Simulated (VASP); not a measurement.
A run of VASP 6.6.1 is set up as follows.

File INCAR:

```
  PREC = Accurate
  ENCUT = 600
  EDIFF = 1E-6
  ISMEAR = 0
  SIGMA = 0.01
  LREAL = F
  LASPH = T
  NELM = 120
  ALGO = Normal
  ISIF = 2
  LWAVE = F
  LCHARG = F
  GGA = CA
  NBANDS = 11
  GGA_COMPAT = F
```

KPOINTS

```
Automatic mesh
0
Gamma
  10 10 10
```

The input POSCAR:

```
AlN
1.0
    0.0000000000      2.0897878220      2.0897878220
    2.0897878220      0.0000000000      2.0897878220
    2.0897878220      2.0897878220      0.0000000000
Al N
1 1
Direct
    0.0000000000      0.0000000000      0.0000000000
    0.7500000000      0.7500000000      0.7500000000
```

Potentials or basis: VASP PAW LDA potentials, release 64 (Al, N).

Command:

```bash
$ cat potpaw_LDA.64/Al/POTCAR potpaw_LDA.64/N/POTCAR > POTCAR
$ mpirun -np 1 vasp_std > vasp.out
```

(1) What does it give for the pressure?

(2) What does it give for the band gap on the k mesh?

## Answers

(1) 31.1 GPa.

(2) 3.27 eV (least direct gap 5.20 eV).

Caveat: the cell stands under pressure.

The LDA single point behind this (2 atoms in its input) took 6.8 s on one MPI rank of Intel Xeon 8481C. The host was shared with other jobs.
